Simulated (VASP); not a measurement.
Here is a VASP 6.6.1 calculation.

INCAR

```
SYSTEM = CrSiS
PREC = Accurate
ENCUT = 600
EDIFF = 1E-6
ISMEAR = 0
SIGMA = 0.1
LREAL = .FALSE.
LASPH = .TRUE.
NELM = 100
ALGO = Normal
ISIF = 3
LWAVE = .FALSE.
LCHARG = .FALSE.
GGA = PE
IBRION = 2
NSW = 100
EDIFFG = -0.01
```

Contents of KPOINTS:

```
regular mesh
0
G
  12 12 8
  0 0 0
```

File POSCAR:

```
CrSiS
1.0
    2.8761767452      0.0000000000      0.0000000000
    0.0000000000      2.8761767452      0.0000000000
    0.0000000000      0.0000000000      4.9664273207
Cr Si S
1 1 1
Direct
    0.5000000000      0.5000000000      0.2768905561
    0.0000000000      0.0000000000      0.9925683331
    0.0000000000      0.0000000000      0.5368046408
```

Potentials or basis: VASP PAW PBE potentials, release 64 (Cr_pv, Si, S).

Run with:

```console
$ cat potpaw_PBE.64/Cr_pv/POTCAR potpaw_PBE.64/Si/POTCAR potpaw_PBE.64/S/POTCAR > POTCAR
$ mpirun -np 1 vasp_std > vasp.out
```

Problem. What does it give for the band gap on the k mesh?

Solution. Zero (bands 11 and 12 overlap by 0.48 eV).

Problem. Predict the space group after relaxing (to 0.1 Å).

Solution. P4mm (No. 99).

Forces on the atoms (eV/Å):
```
Cr   0.000  0.000  0.004
Si   0.000  0.000 -0.006
S    0.000  0.000  0.002
```

Caveat: the run has no spin polarisation. With open d or f shells a metallic result of PBE can be an artefact of self-interaction; +U or a hybrid may open a gap.

Cost: the PBE cell relaxation behind this (3 atoms in its input) took 6.4 min of wall time on one MPI rank of virtual AMD Turin. The host was shared, so the time is rough.
